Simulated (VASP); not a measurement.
# MgO (Fm-3m) in VASP: single point with PBE

Aim: the single point of MgO with PBE.

Program: VASP 6.6.1. These are calculated values, not measurements. Logs are shortened: lines on timing, memory, paths and dates and some standing lists are left out, and cuts for length are marked.

## Step 1: The cell of the first run

The structure is cubic, space group Fm-3m (No. 225). Conventional cell: a = 4.324 Å, b = 4.324 Å, c = 4.324 Å, α = 90.00°, β = 90.00°, γ = 90.00°. Within 2.9 Å of Mg (site symmetry m-3m) lie 6 O at 2.16 Å. Within 2.9 Å of O (site symmetry m-3m) lie 6 Mg at 2.16 Å.

## Step 2: Single point, PBE

The input, INCAR:

```
  PREC = Accurate
  ENCUT = 840
  EDIFF = 1E-6
  ISMEAR = 0
  SIGMA = 0.01
  LREAL = F
  LASPH = T
  NELM = 120
  ALGO = Normal
  ISIF = 2
  LWAVE = F
  LCHARG = F
  GGA = PE
  NBANDS = 15
  GGA_COMPAT = F
```

The input, KPOINTS:

```
regular mesh
0
Gamma
  7 7 7
```

The input, POSCAR:

```
MgO
1.0
    0.0000000000      2.1620000000      2.1620000000
    2.1620000000      0.0000000000      2.1620000000
    2.1620000000      2.1620000000      0.0000000000
Mg O
1 1
Direct
    0.0000000000      0.0000000000      0.0000000000
    0.5000000000      0.5000000000      0.5000000000
```

Potentials or basis: VASP PAW PBE potentials, release 64 (Mg_sv, O).

Run with:

```sh
$ cat potpaw_PBE.64/Mg_sv/POTCAR potpaw_PBE.64/O/POTCAR > POTCAR
$ mpirun -np 1 vasp_std > vasp.out
```

OUTCAR:

```text
PREC = Accurate
   ENCUT = 840
   EDIFF = 1E-6
   ISMEAR = 0
   LREAL = F
   LASPH = T
   NELM = 120
   ISIF = 2
   GGA = PE

 ion  position               nearest neighbor table
   1  0.000  0.000  0.000-
   2  0.500  0.500  0.500-

  LATTYP: Found a face centered cubic cell.
 ALAT       =     4.3240000000

  Lattice vectors:

 A1 = (   0.0000000000,   2.1620000000,   2.1620000000)
 A2 = (   2.1620000000,   0.0000000000,   2.1620000000)
 A3 = (   2.1620000000,   2.1620000000,   0.0000000000)

Analysis of symmetry for initial positions (statically):
=====================================================================
 Subroutine PRICEL returns:
 Original cell was already a primitive cell.

 Routine SETGRP: Setting up the symmetry group for a
 face centered cubic supercell.

 Subroutine GETGRP returns: Found 48 space group operations
 (whereof 48 operations were pure point group operations)
 out of a pool of 48 trial point group operations.

The static configuration has the point symmetry O_h .

Analysis of symmetry for dynamics (positions and initial velocities):
=====================================================================
 Subroutine PRICEL returns:
 Original cell was already a primitive cell.

 Routine SETGRP: Setting up the symmetry group for a
 face centered cubic supercell.

 Subroutine GETGRP returns: Found 48 space group operations
 (whereof 48 operations were pure point group operations)
 out of a pool of 48 trial point group operations.

The dynamic configuration has the point symmetry O_h .

 Subroutine INISYM returns: Found 48 space group operations
 (whereof 48 operations are pure point group operations),
 and found     1 'primitive' translations

----------------------------------------------------------------------------------------

                                     Primitive cell

  volume of cell :      20.2114

  direct lattice vectors                    reciprocal lattice vectors
     0.000000000  2.162000000  2.162000000    -0.231267345  0.231267345  0.231267345
     2.162000000  0.000000000  2.162000000     0.231267345 -0.231267345  0.231267345
     2.162000000  2.162000000  0.000000000     0.231267345  0.231267345 -0.231267345

  length of vectors
     3.057529722  3.057529722  3.057529722     0.400566792  0.400566792  0.400566792

  position of ions in fractional coordinates (direct lattice)
     0.000000000  0.000000000  0.000000000
     0.500000000  0.500000000  0.500000000

  ion indices of the primitive-cell ions
   primitive index   ion index
                 1           1
                 2           2

----------------------------------------------------------------------------------------

 KPOINTS: regular mesh

Automatic generation of k-mesh.
 Grid dimensions read from file:
 generate k-points for:    7    7    7

 Generating k-lattice:

  Cartesian coordinates                     Fractional coordinates (reciprocal lattice)
    -0.033038192  0.033038192  0.033038192     0.142857143  0.000000000  0.000000000
     0.033038192 -0.033038192  0.033038192     0.000000000  0.142857143  0.000000000
     0.033038192  0.033038192 -0.033038192     0.000000000  0.000000000  0.142857143

  Length of vectors
     0.057223827  0.057223827  0.057223827

  Shift w.r.t. Gamma in fractional coordinates (k-lattice)
     0.000000000  0.000000000  0.000000000

 Subroutine IBZKPT returns following result:
 ===========================================

 Found     20 irreducible k-points:

 Following reciprocal coordinates:
            Coordinates               Weight
  0.000000  0.000000  0.000000      1.000000
  0.142857  0.000000  0.000000      8.000000
  0.285714  0.000000  0.000000      8.000000
  0.428571  0.000000  0.000000      8.000000
  0.142857  0.142857  0.000000      6.000000
  0.285714  0.142857  0.000000     24.000000
[... 12 lines left out ...]
 -0.428571  0.428571  0.142857     24.000000
 -0.285714  0.428571  0.142857     24.000000
   k-points           NKPTS =     20   k-points in BZ     NKDIM =     20   number of bands    NBANDS=     15
   number of dos      NEDOS =    301   number of ions     NIONS =      2
   total plane-waves  NPLWV =  27000
   dimension x,y,z NGX =    30 NGY =   30 NGZ =   30
   dimension x,y,z NGXF=    60 NGYF=   60 NGZF=   60
   ions per type =               1   1
   NGX,Y,Z   is equivalent  to a cutoff of  16.31, 16.31, 16.31 a.u.
   NGXF,Y,Z  is equivalent  to a cutoff of  32.62, 32.62, 32.62 a.u.
 SYSTEM =  unknown system
   PREC   = accura    normal or accurate (medium, high low for compatibility)
   ISTART =      0    job   : 0-new  1-cont  2-samecut
   ICHARG =      2    charge: 1-file 2-atom 10-const
   ISPIN  =      1    spin polarized calculation?
   LNONCOLLINEAR =      F non collinear calculations
   LSORBIT =      F    spin-orbit coupling
   LASPH  =      T    aspherical Exc in radial PAW
   ENCUT  =  840.0 eV  61.74 Ry    7.86 a.u.   7.23  7.23  7.23*2*pi/ulx,y,z
   NELM   =    120;   NELMIN=  2; NELMDL= -5     # of ELM steps
   EDIFF  = 0.1E-05   stopping-criterion for ELM
   LREAL  =      F    real-space projection
   EDIFFG = 0.1E-04   stopping-criterion for IOM
   NSW    =      0    number of steps for IOM
   IBRION =     -1    ionic relax: 0-MD 1-quasi-New 2-CG
   NFREE  =      0    steps in history (QN), initial steepest desc. (CG)
   ISIF   =      2    stress and relaxation
   ISYM   =      2    0-nonsym 1-usesym 2-fastsym
   POTIM  = 0.5000    time-step for ionic-motion
   TEBEG  =    0.0;   TEEND  =   0.0 temperature during run
   PSTRESS=    0.0 pullay stress
   NELECT =      16.0000    total number of electrons
   NUPDOWN=      -1.0000    fix difference up-down
   EMIN   =  10.00;   EMAX   =-10.00  energy-range for DOS
   EFERMI =   0.00;   METHOD = LEGACY
   ISMEAR =     0;   SIGMA  =   0.01  broadening in eV -4-tet -1-fermi 0-gaus
   EFERMI_NEDOS =   21; number of points for ismear=-14 and -15
   IALGO  =     38    algorithm
   IMIX   =      4    mixing-type and parameters
     AMIX     =   0.40;   BMIX     =  1.00
     AMIX_MAG =   1.60;   BMIX_MAG =  1.00
  volume/ion in A,a.u.               =      10.11        68.20
  Fermi-wavevector in a.u.,A,eV,Ry     =   1.514430  2.861857 31.204928  2.293498
  Thomas-Fermi vector in A             =   2.624088
   LORBIT       =      0    0 simple, 1 ext, 2 COOP (PROOUT), +10 PAW based schemes
   GGA     = PE    functional components
   LHFCALC =     F    Hartree Fock is set to
   AEXX    =    0.0000 exact exchange contribution
   IVDW    =     0    specifies the selected vdW correction
   LEPSILON=     F    determine dielectric tensor
   LRPA    =     F    only Hartree local field effects (RPA)
 non-spin polarized calculation
 Gauss-broadening in eV      SIGMA  =   0.01
  energy-cutoff  :      840.00
  volume of cell :       20.21
 maximum number of plane-waves:      1139
 NGX is ok and might be reduce to    30

 number of electron      16.0000002 magnetization

 Free energy of the ion-electron system (eV)
  ---------------------------------------------------
  ext. energy  EPLUGINS =         0.00000000
  ---------------------------------------------------
  free energy    TOTEN  =       -11.86695713 eV

  energy without entropy =      -11.86695713  energy(sigma->0) =      -11.86695713

 E-fermi :   2.5016     XC(G=0): -11.0016

 val. band max:        2.3738273236   @ k =   0.0000   0.0000   0.0000
 cond. band min:       6.3869368254   @ k =   0.0000   0.0000   0.0000
 fundamental gap:      4.0131095019
 Fermi energy:         2.5016480537

 k-point     1 :       0.0000    0.0000    0.0000
  band No.  band energies     occupation
      1     -70.1776      2.00000
      2     -36.9105      2.00000
      3     -36.9105      2.00000
      4     -36.9105      2.00000
      5     -14.4938      2.00000
      6       2.3738      2.00000
      7       2.3738      2.00000
      8       2.3738      2.00000
      9       6.3869      0.00000
     10      17.7303      0.00000
     11      17.7303      0.00000
     12      17.7303      0.00000
     13      21.4407      0.00000
     14      23.1340      0.00000
     15      23.1340      0.00000

 k-point     2 :       0.1429    0.0000    0.0000
  band No.  band energies     occupation
      1     -70.1764      2.00000
      2     -36.9223      2.00000
      3     -36.9117      2.00000
      4     -36.9117      2.00000
      5     -14.3067      2.00000
      6       1.2288      2.00000
      7       2.2586      2.00000
      8       2.2586      2.00000
      9       7.5244      0.00000
     10      15.7829      0.00000
     11      18.1186      0.00000
     12      18.1186      0.00000
     13      21.8915      0.00000
     14      21.8915      0.00000
     15      23.4828      0.00000

 k-point     3 :       0.2857    0.0000    0.0000
  band No.  band energies     occupation
      1     -70.1738      2.00000
      2     -36.9486      2.00000
      3     -36.9146      2.00000
      4     -36.9146      2.00000
      5     -13.8509      2.00000
      6      -0.5573      2.00000
      7       2.0129      2.00000
      8       2.0129      2.00000
      9       9.1098      0.00000
     10      14.2124      0.00000
     11      18.3444      0.00000
     12      18.3444      0.00000
     13      21.9208      0.00000
     14      21.9208      0.00000
     15      22.9214      0.00000
[... 271 lines left out ...]
 k-point    19 :      -0.4286    0.4286    0.1429
  band No.  band energies     occupation
      1     -70.1699      2.00000
      2     -36.9575      2.00000
      3     -36.9365      2.00000
      4     -36.9304      2.00000
      5     -13.1970      2.00000
      6      -1.0117      2.00000
      7       0.5789      2.00000
      8       1.0178      2.00000
      9      12.4381      0.00000
     10      12.4452      0.00000
     11      14.3671      0.00000
     12      18.4315      0.00000
     13      21.0159      0.00000
     14      26.0118      0.00000
     15      27.9449      0.00000

 k-point    20 :      -0.2857    0.4286    0.1429
  band No.  band energies     occupation
      1     -70.1698      2.00000
      2     -36.9500      2.00000
      3     -36.9478      2.00000
      4     -36.9292      2.00000
      5     -13.1476      2.00000
      6      -0.5003      2.00000
      7      -0.3241      2.00000
      8       1.0437      2.00000
      9      12.8279      0.00000
     10      13.6738      0.00000
     11      13.8151      0.00000
     12      17.5663      0.00000
     13      21.9489      0.00000
     14      24.2431      0.00000
     15      27.9661      0.00000

------------------------ aborting loop because EDIFF is reached ----------------------------------------

  FORCE on cell =-STRESS in cart. coord.  units (eV):
  Direction    XX          YY          ZZ          XY          YZ          ZX
  --------------------------------------------------------------------------------------
  -------------------------------------------------------------------------------------
  Total       -0.8381480     -0.8381480     -0.8381480      0.0000000      0.0000000      0.0000000
  in kB      -66.4407050    -66.4407050    -66.4407050      0.0000000      0.0000000      0.0000000
  external PRESSURE =     -66.4407050 kB  Pullay stress =       0.0000000 kB

 VOLUME and BASIS-vectors are now :
 -----------------------------------------------------------------------------
  energy-cutoff  :      840.00
  volume of cell :       20.21
      direct lattice vectors                 reciprocal lattice vectors
     0.000000000  2.162000000  2.162000000    -0.231267345  0.231267345  0.231267345
     2.162000000  0.000000000  2.162000000     0.231267345 -0.231267345  0.231267345
     2.162000000  2.162000000  0.000000000     0.231267345  0.231267345 -0.231267345

 POSITION                                       TOTAL-FORCE (eV/Angst)
 -----------------------------------------------------------------------------------
      0.00000      0.00000      0.00000         0.000000     -0.000000     -0.000000
      2.16200      2.16200      2.16200        -0.000000      0.000000      0.000000
 -----------------------------------------------------------------------------------
    total drift:                                0.000000      0.000000      0.000000

  FREE ENERGIE OF THE ION-ELECTRON SYSTEM (eV)
  ---------------------------------------------------
  free  energy   TOTEN  =       -11.8669571350 eV

  energy  without entropy=      -11.8669571350  energy(sigma->0) =      -11.86695713
```

Run time: 14 s. Hardware: 1 thread of Intel Xeon Platinum 8259CL at 2.50GHz (Skylake/Cascade Lake), shared host; peak memory 0.16 GiB.

Results:

```
Free energy            : -11.8670 eV
Pressure               : -6.6 GPa
Band gap on the k mesh : 4.01 eV
```

Caveat: the cell stands under tension. PBE gaps usually lie below the measured ones, often by a third to a half.
